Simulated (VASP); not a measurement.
Wanted: the native input for a VASP 6.6.1 run.

* Task: single point
* Functional: PBE
* Potentials or basis: VASP PAW PBE potentials, release 64 (Ca_sv, Se)
* Cutoff: 500 eV
* k mesh: 8 × 8 × 8
* Occupations: gaussian, width 0.01 eV
* Spin: no spin polarisation
* Dipole correction: no
* Further INCAR settings: ALGO = Normal; EDIFF = 1e-06; NBANDS = 15

The structure of CaSe lies in POSCAR:

```
CaSe
1.0
    3.6347849234      0.0000000000      0.0000000000
    0.0000000000      3.6347849234      0.0000000000
    0.0000000000      0.0000000000      3.6347849234
Ca Se
1 1
Direct
    0.0000000000      0.0000000000      0.0000000000
    0.5000000000      0.5000000000      0.5000000000
```

The input as run:

INCAR

```
PREC = Accurate
ENCUT = 500
EDIFF = 1E-6
ISMEAR = 0
SIGMA = 0.01
LREAL = F
LASPH = T
NELM = 120
ALGO = Normal
ISIF = 2
LWAVE = F
LCHARG = F
GGA = PE
NBANDS = 15
GGA_COMPAT = F
```

KPOINTS

```
Automatic mesh
0
Gamma
  8 8 8
```

Potentials or basis: VASP PAW PBE potentials, release 64 (Ca_sv, Se).

Command:

```console
$ cat potpaw_PBE.64/Ca_sv/POTCAR potpaw_PBE.64/Se/POTCAR > POTCAR
$ mpirun -np 1 vasp_std > vasp.out
```

It gave:

```yaml
Pressure: 0.8 GPa
Band_gap_on_the_k_mesh: 0.76 eV
```

It took 22 s on 1 thread of AMD EPYC 7R43 64-Core Processor (Zen 3), on a shared host, peak memory 0.13 GiB.
